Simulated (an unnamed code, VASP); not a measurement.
**Two plane-wave programs on WS2**

Contents of POSCAR:

```
WS2
1.0
    6.4077726700      0.0000000000      0.0000000000
    5.6888673451      3.0387137271      0.0000000000
    5.5964176496      1.3707115879      2.7338440640
W S
1 2
Direct
    0.0000000000      0.0000000000      0.0000000000
    0.5810000000      0.5810000000      0.5810000000
    0.7503000000      0.7503000000      0.7503000000
```

INCAR.step1

```
SYSTEM = WS2
PREC = Accurate
ENCUT = 520
ISMEAR = -5
SIGMA = 0.05
LREAL = .FALSE.
LASPH = .TRUE.
NELM = 100
NBANDS = 20
GGA = PE
ALGO = Normal
EDIFF = 1E-4
LWAVE = .TRUE.
LCHARG = .FALSE.
```

The input INCAR.step2:

```
SYSTEM = WS2
PREC = Accurate
ENCUT = 520
EDIFF = 1E-6
ISMEAR = -5
SIGMA = 0.05
LREAL = .FALSE.
LASPH = .TRUE.
NELM = 100
ALGO = Normal
ISIF = 2
LWAVE = .FALSE.
LCHARG = .FALSE.
METAGGA = R2SCAN
LMIXTAU = .TRUE.
IVDW = 12
VDW_S6 = 1.0
VDW_S8 = 0.78981345
VDW_A1 = 0.49484001
VDW_A2 = 5.73083694
NBANDS = 20
ISTART = 1
```

KPOINTS

```
regular mesh
0
G
  10 10 10
  0 0 0
```

The input input.yaml:

```yaml
crystal:
  lattice:
    - [6.40777267, 0.0, 0.0]
    - [5.6888673451, 3.0387137271, 0.0]
    - [5.5964176496, 1.3707115879, 2.733844064]
  atoms:
    - { symbol: W, position: [0.0, 0.0, 0.0] }
    - { symbol: S, position: [0.581, 0.581, 0.581] }
    - { symbol: S, position: [0.7503, 0.7503, 0.7503] }
hamiltonian:
  xc: r2scan
  pseudopotentials: { kind: paw }
  dispersion: d3bj
kpoints:
  mp_grid: { grid: [10, 10, 10] }
scf:
  occupations: { method: tetrahedron }
  n_extra_bands: 7
output:
  forces: true
  stress: true
  dos: { projected: false, de: 0.05, nscf_kmesh: { grid: [15, 15, 15] } }
```

Change from the starting cell: cell strained at random at fixed volume.

Alike in both runs: functional r2SCAN; dispersion D3(BJ); k mesh 10 × 10 × 10; occupations tetrahedron; no spin polarisation.

|  | VASP | unnamed code |
| --- | --- | --- |
| version | VASP 6.6.1 | unnamed code |
| potentials or method | VASP PAW PBE potentials, release 64 (W_sv, S) | unnamed-code PAW |
| plane-wave cutoff (eV) | 520 | 500 |
| valence electrons in the cell | 26 | 26 |
| task | single point | density of states |

The unnamed code gave:

| Item | Value |
| --- | --- |
| gap on the k mesh at the Fermi level (eV) | 1.15 |
| least direct gap on the mesh (eV) | 2.19 |
| pressure (GPa) | 0.9 |
| traceless stress, the component that is largest in VASP (GPa) | 3.15 |
| rms of the force components (eV/Å) | 0.310 |

Q: Which values does VASP return?

A: gap on the k mesh at the Fermi level (eV): 1.17; least direct gap on the mesh (eV): 2.20; pressure (GPa): 1.1; traceless stress, the component that is largest in VASP (GPa): 3.14; rms of the force components (eV/Å): 0.311.

VASP's potentials were made for PBE, not for r2SCAN. Atom by atom the forces differ by 0.011 eV/Å (rms over components).

Spin-orbit coupling is off throughout.

Time and hardware:

|  | VASP | unnamed code |
| --- | --- | --- |
| wall time | not given | 137 s |
| run on | 1 core | 1 thread |
| processor | Intel Xeon 6975P-C (Granite Rapids) | Intel Xeon at 2.3 GHz |
| launch command | `mpirun -np 1 vasp_std > vasp.out` | `dft run input.yaml --threads 1 --pin off --max-ram 3584MiB --backend cpu --events-out ev --progress --plain --runs-dir out` |

Each time is that of a single run on a host shared with other jobs, which can slow it. A run may also have computed things that aren't shown. The unnamed code was a development build. These times show the scale of the cost.
